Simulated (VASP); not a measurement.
Sr2AlO: relaxation of cell and atoms with PBE

The system is Sr2AlO.

```
Sr Al O
1.0
     4.80589    0.00000    0.00000
    -2.40294    4.16202    0.00000
     0.00000    0.00000    8.47843
Sr Al O
4 2 2
Cartesian
  0.0000 2.7747 0.0000
  2.4029 1.3873 0.0000
  0.0000 0.0000 4.2392
  0.0000 0.0000 0.0000
  0.0000 2.7747 4.2392
  2.4029 1.3873 4.2392
  0.0000 0.0000 2.0169
  0.0000 0.0000 6.4615
```

The cell was generated, and may not be a known phase.

```
Program                : VASP 6.6.1
Task                   : relaxation of cell and atoms
Functional             : PBE
Potentials or basis    : VASP PAW PBE potentials, release 64 (Sr_sv, Al, O)
Cutoff                 : 600 eV
k mesh                 : 6 × 6 × 2
Occupations            : gaussian, width 0.1 eV
Spin                   : no spin polarisation
Dipole correction      : no
Further INCAR settings : ALGO = Normal; EDIFF = 1e-06; IBRION = 2; EDIFFG = -0.04; NSW = 90; ISIF = 3
```

```yaml
Relaxed_volume: 38.10 Å³/atom
Relaxed_cell: a = 6.270 Å, b = 6.270 Å, c = 8.954 Å, α = 90.00°, β = 90.00°, γ = 120.00°
Space_group_after_relaxing_to_0.1_Å: P6/mmm (No. 191)
Energy_gained_by_relaxing: 1005.8 meV/atom
Ionic_steps: 10
Pressure_after_relaxing: 0.1 GPa
Largest_force_after_relaxing: 0.035 eV/Å
Band_gap_on_the_k_mesh: zero (bands 29 and 30 overlap by 0.34 eV)
```

Forces in eV/Å, atoms in the order of the input:
```
Sr   0.000  0.000  0.000
Sr   0.000  0.000  0.000
Sr   0.000  0.000  0.000
Sr   0.000  0.000  0.000
Al   0.000  0.000  0.000
Al   0.000  0.000  0.000
O    0.000  0.000  0.035
O    0.000  0.000 -0.035
```

Stress tensor (GPa, compression positive):
```
0.01 0.00 0.00
0.00 0.01 0.00
0.00 0.00 0.14
```

Step by step:
```csv
step,energy change (eV),largest force (eV/Å),pressure (GPa),volume (Å³)
1,0.0000,2.2379,27.12,169.59
2,-7.1744,0.8242,0.92,273.41
3,-7.2535,0.8681,0.01,285.77
4,-7.2102,0.9065,-1.52,311.59
5,-7.2664,0.8938,-0.68,296.81
6,-8.0213,0.4367,0.11,300.92
7,-8.0392,0.2916,0.27,301.36
8,-8.0393,0.2692,0.31,301.42
9,-8.0462,0.0489,0.04,304.96
10,-8.0462,0.0351,0.06,304.81
```

Final structure:
```
CELL_PARAMETERS angstrom
6.26955 0.00000 0.00000
-3.13478 5.42959 0.00000
0.00000 0.00000 8.95407
ATOMIC_POSITIONS crystal
Sr 0.33333 0.66667 0.00000
Sr 0.66667 0.33333 0.00000
Sr 0.00000 0.00000 0.50000
Sr 0.00000 0.00000 0.00000
Al 0.33333 0.66667 0.50000
Al 0.66667 0.33333 0.50000
O 0.00000 0.00000 0.24669
O 0.00000 0.00000 0.75331
```

Levels at points of the mesh, in eV from the Fermi level:
| k point | band 25 | band 26 | band 27 | band 28 | band 29 | band 30 | band 31 | band 32 | band 33 | band 34 |
| --- | --- | --- | --- | --- | --- | --- | --- | --- | --- | --- |
| (0.00, 0.00, 0.00) | -1.27 | -1.27 | -0.54 | -0.46 | -0.46 | -0.05 | 1.34 | 1.34 | 1.55 | 1.67 |
| (0.50, 0.00, 0.00) | -1.39 | -0.46 | -0.27 | -0.17 | -0.14 | -0.06 | 0.28 | 0.51 | 0.54 | 1.13 |
| (0.00, 0.00, 0.50) | -1.45 | -1.37 | -1.18 | -0.48 | -0.48 | -0.23 | 1.25 | 1.25 | 1.66 | 1.76 |
| (0.50, 0.00, 0.50) | -1.40 | -1.20 | -0.67 | -0.37 | -0.22 | -0.04 | 0.10 | 0.62 | 1.00 | 1.10 |

Wall time 9.2 min on 1 thread of Intel(R) Xeon(R) 6975P-C (Granite Rapids), with other jobs on the host, peak memory 0.39 GiB.

Caveat: the k points lie up to 0.35 Å⁻¹ apart in the final cell; the volume moved by over 15 % at a fixed basis, so the end points are rough.
